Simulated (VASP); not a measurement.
# Ga in VASP: single point with LDA

Aim: the single point of Ga with LDA.

Everything below comes from runs of VASP 6.6.1. Logs are shortened: lines on timing, memory, paths and dates and some standing lists are left out, and cuts for length are marked.

**1. The cell of the first run**

The cell holds a slab with vacuum, 12 atoms: a = 4.417 Å, b = 4.439 Å, c = 23.900 Å, α = 90.00°, β = 90.00°, γ = 90.00°.

**2. Single point, LDA**

Contents of INCAR:

```
SYSTEM = Ga
  PREC = Accurate
  ENCUT = 400
  EDIFF = 1E-6
  ISMEAR = 0
  SIGMA = 0.1
  LREAL = .False.
  LASPH = .True.
  NELM = 120
  ALGO = Normal
  ISIF = 2
  LWAVE = .False.
  LCHARG = .False.
  LDIPOL = .True.
  IDIPOL = 3
  DIPOL = 0.5 0.5 0.500
  GGA = CA
  NBANDS = 90
  GGA_COMPAT = .False.
  NELMDL = -8
  KPAR = 4
```

Contents of KPOINTS:

```
Automatic mesh
0
Gamma
  12 12 1
  0 0 0
```

Contents of POSCAR:

```
Ga
1.0
    4.4166915169      0.0000000000      0.0000000000
    0.0000000000      4.4389548500      0.0000000000
    0.0000000000      0.0000000000     23.9000868732
Ga
12
Direct
    0.5000000000      0.9156420243      0.3138063907
    0.0000000000      0.5843579757      0.3138063907
    0.5000000000      0.4156420243      0.3727281524
    0.0000000000      0.0843579757      0.3727281524
    0.0000000000      0.9156420243      0.4705391192
    0.5000000000      0.5843579757      0.4705391192
    0.0000000000      0.4156420243      0.5294608808
    0.5000000000      0.0843579757      0.5294608808
    0.5000000000      0.9156420243      0.6272718476
    0.0000000000      0.5843579757      0.6272718476
    0.5000000000      0.4156420243      0.6861936093
    0.0000000000      0.0843579757      0.6861936093
```

Potentials or basis: VASP PAW LDA potentials, release 64 (Ga_d).

Command:

```sh
cat potpaw_LDA.64/Ga_d/POTCAR > POTCAR
mpirun -np 4 vasp_std > vasp.out
```

OUTCAR:

```text
SYSTEM = Ga
   PREC = Accurate
   ENCUT = 400
   EDIFF = 1E-6
   ISMEAR = 0
   LREAL = .False.
   LASPH = .True.
   NELM = 120
   ISIF = 2
   GGA = CA
   NELMDL = -8

 ion  position               nearest neighbor table
   1  0.500  0.916  0.314-   3 2.63   3 2.63   2 2.65   2 2.65   4 2.72   4 2.72
   2  0.000  0.584  0.314-   4 2.63   4 2.63   1 2.65   1 2.65   3 2.72   3 2.72
   3  0.500  0.416  0.373-   6 2.45   1 2.63   1 2.63   4 2.65   4 2.65   2 2.72   2 2.72
   4  0.000  0.084  0.373-   5 2.45   2 2.63   2 2.63   3 2.65   3 2.65   1 2.72   1 2.72
   5  0.000  0.916  0.471-   4 2.45   7 2.63   7 2.63   6 2.65   6 2.65   8 2.72   8 2.72
   6  0.500  0.584  0.471-   3 2.45   8 2.63   8 2.63   5 2.65   5 2.65   7 2.72   7 2.72
   7  0.000  0.416  0.529-  10 2.45   5 2.63   5 2.63   8 2.65   8 2.65   6 2.72   6 2.72
   8  0.500  0.084  0.529-   9 2.45   6 2.63   6 2.63   7 2.65   7 2.65   5 2.72   5 2.72
   9  0.500  0.916  0.627-   8 2.45  11 2.63  11 2.63  10 2.65  10 2.65  12 2.72  12 2.72
  10  0.000  0.584  0.627-   7 2.45  12 2.63  12 2.63   9 2.65   9 2.65  11 2.72  11 2.72
  11  0.500  0.416  0.686-   9 2.63   9 2.63  12 2.65  12 2.65  10 2.72  10 2.72
  12  0.000  0.084  0.686-  10 2.63  10 2.63  11 2.65  11 2.65   9 2.72   9 2.72

  LATTYP: Found a simple orthorhombic cell.
 ALAT       =     4.4166915169
 B/A-ratio  =     1.0050407263
 C/A-ratio  =     5.4113099776

  Lattice vectors:

 A1 = (   4.4166915169,   0.0000000000,   0.0000000000)
 A2 = (   0.0000000000,   4.4389548500,   0.0000000000)
 A3 = (   0.0000000000,   0.0000000000,  23.9000868732)

Analysis of symmetry for initial positions (statically):
=====================================================================
 Subroutine PRICEL returns:
 Original cell was already a primitive cell.

 Routine SETGRP: Setting up the symmetry group for a
 simple orthorhombic supercell.

 Subroutine GETGRP returns: Found  8 space group operations
 (whereof  2 operations were pure point group operations)
 out of a pool of  8 trial point group operations.

The static configuration has the point symmetry C_1h.
 The point group associated with its full space group is D_2h.

Analysis of symmetry for dynamics (positions and initial velocities):
=====================================================================
 Subroutine PRICEL returns:
 Original cell was already a primitive cell.

 Routine SETGRP: Setting up the symmetry group for a
 simple orthorhombic supercell.

 Subroutine GETGRP returns: Found  8 space group operations
 (whereof  2 operations were pure point group operations)
 out of a pool of  8 trial point group operations.

The dynamic configuration has the point symmetry C_1h.
 The point group associated with its full space group is D_2h.

 Subroutine INISYM returns: Found  8 space group operations
 (whereof  2 operations are pure point group operations),
 and found     1 'primitive' translations

----------------------------------------------------------------------------------------

                                     Primitive cell

  volume of cell :     468.5730

  direct lattice vectors                    reciprocal lattice vectors
     4.416691517  0.000000000  0.000000000     0.226413820  0.000000000  0.000000000
     0.000000000  4.438954850  0.000000000     0.000000000  0.225278254  0.000000000
     0.000000000  0.000000000 23.900086873     0.000000000  0.000000000  0.041840852

  length of vectors
     4.416691517  4.438954850 23.900086873     0.226413820  0.225278254  0.041840852

  position of ions in fractional coordinates (direct lattice)
     0.500000000  0.915642024  0.313806391
     0.000000000  0.584357976  0.313806391
     0.500000000  0.415642024  0.372728152
     0.000000000  0.084357976  0.372728152
     0.000000000  0.915642024  0.470539119
     0.500000000  0.584357976  0.470539119
     0.000000000  0.415642024  0.529460881
     0.500000000  0.084357976  0.529460881
     0.500000000  0.915642024  0.627271848
     0.000000000  0.584357976  0.627271848
     0.500000000  0.415642024  0.686193609
     0.000000000  0.084357976  0.686193609

  ion indices of the primitive-cell ions
   primitive index   ion index
                 1           1
                 2           2
                 3           3
                 4           4
                 5           5
                 6           6
                 7           7
                 8           8
                 9           9
                10          10
                11          11
                12          12

----------------------------------------------------------------------------------------

 KPOINTS: Automatic mesh

Automatic generation of k-mesh.
 Grid dimensions read from file:
 generate k-points for:   12   12    1

 Generating k-lattice:

  Cartesian coordinates                     Fractional coordinates (reciprocal lattice)
     0.018867818  0.000000000  0.000000000     0.083333333  0.000000000  0.000000000
     0.000000000  0.018773188  0.000000000     0.000000000  0.083333333  0.000000000
     0.000000000  0.000000000  0.041840852     0.000000000  0.000000000  1.000000000

  Length of vectors
     0.018867818  0.018773188  0.041840852

  Shift w.r.t. Gamma in fractional coordinates (k-lattice)
     0.000000000  0.000000000  0.000000000

 Subroutine IBZKPT returns following result:
 ===========================================

 Found     49 irreducible k-points:

 Following reciprocal coordinates:
            Coordinates               Weight
  0.000000  0.000000  0.000000      1.000000
  0.083333  0.000000  0.000000      2.000000
  0.166667  0.000000  0.000000      2.000000
  0.250000  0.000000  0.000000      2.000000
  0.333333  0.000000  0.000000      2.000000
  0.416667  0.000000  0.000000      2.000000
[... 16 lines left out ...]
  0.083333  0.250000  0.000000      4.000000
  0.166667  0.250000  0.000000      4.000000
 [... further k-points ...]
   k-points           NKPTS =     49   k-points in BZ     NKDIM =     49   number of bands    NBANDS=     90
   number of dos      NEDOS =    301   number of ions     NIONS =     12
   total plane-waves  NPLWV = 144000
   dimension x,y,z NGX =    30 NGY =   30 NGZ =  160
   dimension x,y,z NGXF=    60 NGYF=   60 NGZF=  320
   ions per type =              12
   NGX,Y,Z   is equivalent  to a cutoff of  11.29, 11.24, 11.13 a.u.
   NGXF,Y,Z  is equivalent  to a cutoff of  22.58, 22.47, 22.26 a.u.
 SYSTEM =  Ga
   PREC   = accura    normal or accurate (medium, high low for compatibility)
   ISTART =      0    job   : 0-new  1-cont  2-samecut
   ICHARG =      2    charge: 1-file 2-atom 10-const
   ISPIN  =      1    spin polarized calculation?
   LNONCOLLINEAR =      F non collinear calculations
   LSORBIT =      F    spin-orbit coupling
   LASPH  =      T    aspherical Exc in radial PAW
   ENCUT  =  400.0 eV  29.40 Ry    5.42 a.u.   7.20  7.24 38.97*2*pi/ulx,y,z
   NELM   =    120;   NELMIN=  2; NELMDL= -8     # of ELM steps
   EDIFF  = 0.1E-05   stopping-criterion for ELM
   LREAL  =      F    real-space projection
   EDIFFG = 0.1E-04   stopping-criterion for IOM
   NSW    =      0    number of steps for IOM
   IBRION =     -1    ionic relax: 0-MD 1-quasi-New 2-CG
   NFREE  =      0    steps in history (QN), initial steepest desc. (CG)
   ISIF   =      2    stress and relaxation
   ISYM   =      2    0-nonsym 1-usesym 2-fastsym
   POTIM  = 0.5000    time-step for ionic-motion
   TEBEG  =    0.0;   TEEND  =   0.0 temperature during run
   PSTRESS=    0.0 pullay stress
   NELECT =     156.0000    total number of electrons
   NUPDOWN=      -1.0000    fix difference up-down
   EMIN   =  10.00;   EMAX   =-10.00  energy-range for DOS
   EFERMI =   0.00;   METHOD = LEGACY
   ISMEAR =     0;   SIGMA  =   0.10  broadening in eV -4-tet -1-fermi 0-gaus
   EFERMI_NEDOS =   21; number of points for ismear=-14 and -15
   IALGO  =     38    algorithm
   IMIX   =      4    mixing-type and parameters
     AMIX     =   0.40;   BMIX     =  1.00
     AMIX_MAG =   1.60;   BMIX_MAG =  1.00
  volume/ion in A,a.u.               =      39.05       263.51
  Fermi-wavevector in a.u.,A,eV,Ry     =   1.134638  2.144155 17.516182  1.287403
  Thomas-Fermi vector in A             =   2.271342
   LORBIT       =      0    0 simple, 1 ext, 2 COOP (PROOUT), +10 PAW based schemes
   GGA     = CA    functional components
   LHFCALC =     F    Hartree Fock is set to
   AEXX    =    0.0000 exact exchange contribution
   IVDW    =     0    specifies the selected vdW correction
   LEPSILON=     F    determine dielectric tensor
   LRPA    =     F    only Hartree local field effects (RPA)
 non-spin polarized calculation
 Gauss-broadening in eV      SIGMA  =   0.10
  energy-cutoff  :      400.00
  volume of cell :      468.57
 maximum number of plane-waves:      8564
 NGX is ok and might be reduce to    30

 dipolmoment           0.000000      0.000000      0.000000 electrons x Angstroem

 number of electron     156.0000044 magnetization

 dipolmoment           0.000000      0.000000     -0.000000 electrons x Angstroem

 Free energy of the ion-electron system (eV)
  ---------------------------------------------------
  ext. energy  EPLUGINS =         0.00000000
  ---------------------------------------------------
  free energy    TOTEN  =       -40.40953806 eV

  energy without entropy =      -40.37493525  energy(sigma->0) =      -40.39223666

 E-fermi :   0.0749     XC(G=0):  -6.0070

 val. band max:        0.0712131751   @ k =   0.2500   0.0833   0.0000
 cond. band min:       0.0913386918   @ k =   0.0000   0.4167   0.0000
 fundamental gap:      0.0201255167
 Fermi energy:         0.0749491498

 k-point     1 :       0.0000    0.0000    0.0000
  band No.  band energies     occupation
      1     -15.3141      2.00000
      2     -15.2698      2.00000
      3     -15.2483      2.00000
      4     -15.2457      2.00000
      5     -15.2381      2.00000
      6     -15.2137      2.00000
[... 82 lines left out ...]
     89       3.9796      0.00000
     90       4.1888      0.00000

 k-point     2 :       0.0833    0.0000    0.0000
  band No.  band energies     occupation
      1     -15.3132      2.00000
      2     -15.2708      2.00000
      3     -15.2462      2.00000
      4     -15.2450      2.00000
      5     -15.2359      2.00000
      6     -15.2175      2.00000
[... 2035 lines left out ...]
     89       3.1348      0.00000
     90       3.9530      0.00000

 k-point    24 :       0.1667    0.2500    0.0000
  band No.  band energies     occupation
      1     -15.3066      2.00000
      2     -15.2678      2.00000
      3     -15.2550      2.00000
      4     -15.2422      2.00000
      5     -15.2308      2.00000
      6     -15.1994      2.00000
[... 82 lines left out ...]
     89       4.0046      0.00000
     90       4.0863      0.00000

 [... further k-points ...]

------------------------ aborting loop because EDIFF is reached ----------------------------------------

 vacuum level on the upper side and lower side of the slab       (xc-potential included)        -0.134        -0.134

  FORCE on cell =-STRESS in cart. coord.  units (eV):
  Direction    XX          YY          ZZ          XY          YZ          ZX
  --------------------------------------------------------------------------------------
  -------------------------------------------------------------------------------------
  Total       -0.9856313      1.1214293      2.6769741      0.0000000     -0.0000000      0.0000000
  in kB       -3.3701387      3.8344688      9.1532952      0.0000000     -0.0000000      0.0000000
  external PRESSURE =       3.2058751 kB  Pullay stress =       0.0000000 kB

 VOLUME and BASIS-vectors are now :
 -----------------------------------------------------------------------------
  energy-cutoff  :      400.00
  volume of cell :      468.57
      direct lattice vectors                 reciprocal lattice vectors
     4.416691517  0.000000000  0.000000000     0.226413820  0.000000000  0.000000000
     0.000000000  4.438954850  0.000000000     0.000000000  0.225278254  0.000000000
     0.000000000  0.000000000 23.900086873     0.000000000  0.000000000  0.041840852

 POSITION                                       TOTAL-FORCE (eV/Angst)
 -----------------------------------------------------------------------------------
      2.20835      4.06449      7.50000         0.000000     -0.120579     -0.166334
      0.00000      2.59394      7.50000         0.000000      0.120579     -0.166334
      2.20835      1.84502      8.90824         0.000000     -0.214369     -0.065323
      0.00000      0.37446      8.90824        -0.000000      0.214369     -0.065323
      0.00000      4.06449     11.24593         0.000000     -0.123381      0.179281
      2.20835      2.59394     11.24593         0.000000      0.123381      0.179281
      0.00000      1.84502     12.65416         0.000000     -0.123381     -0.179281
      2.20835      0.37446     12.65416         0.000000      0.123381     -0.179281
      2.20835      4.06449     14.99185         0.000000     -0.214369      0.065323
      0.00000      2.59394     14.99185         0.000000      0.214369      0.065323
      2.20835      1.84502     16.40009         0.000000     -0.120579      0.166334
      0.00000      0.37446     16.40009         0.000000      0.120579      0.166334
 -----------------------------------------------------------------------------------
    total drift:                                0.000000      0.000000     -0.000000

  FREE ENERGIE OF THE ION-ELECTRON SYSTEM (eV)
  ---------------------------------------------------
  free  energy   TOTEN  =       -40.4095380601 eV

  energy  without entropy=      -40.3749352530  energy(sigma->0) =      -40.39223666

 vacuum level on the upper side and lower side of the slab         4.615         4.615
```

Wall time 7.4 min (4 MPI ranks of AMD EPYC 9R45 (Zen 5), shared host); peak memory 0.89 GiB.

Results:

- Free energy: -40.4095 eV
- Largest force: 0.224 eV/Å
- Band gap on the k mesh: zero (bands 78 and 79 overlap by 0.74 eV)

Forces on the atoms (eV/Å):
```
Ga   0.000 -0.121 -0.166
Ga   0.000  0.121 -0.166
Ga   0.000 -0.214 -0.065
Ga   0.000  0.214 -0.065
Ga   0.000 -0.123  0.179
Ga   0.000  0.123  0.179
Ga   0.000 -0.123 -0.179
Ga   0.000  0.123 -0.179
Ga   0.000 -0.214  0.065
Ga   0.000  0.214  0.065
Ga   0.000 -0.121  0.166
Ga   0.000  0.121  0.166
```

The gap in the log of VASP goes by the Fermi energy; the results here count the filled bands.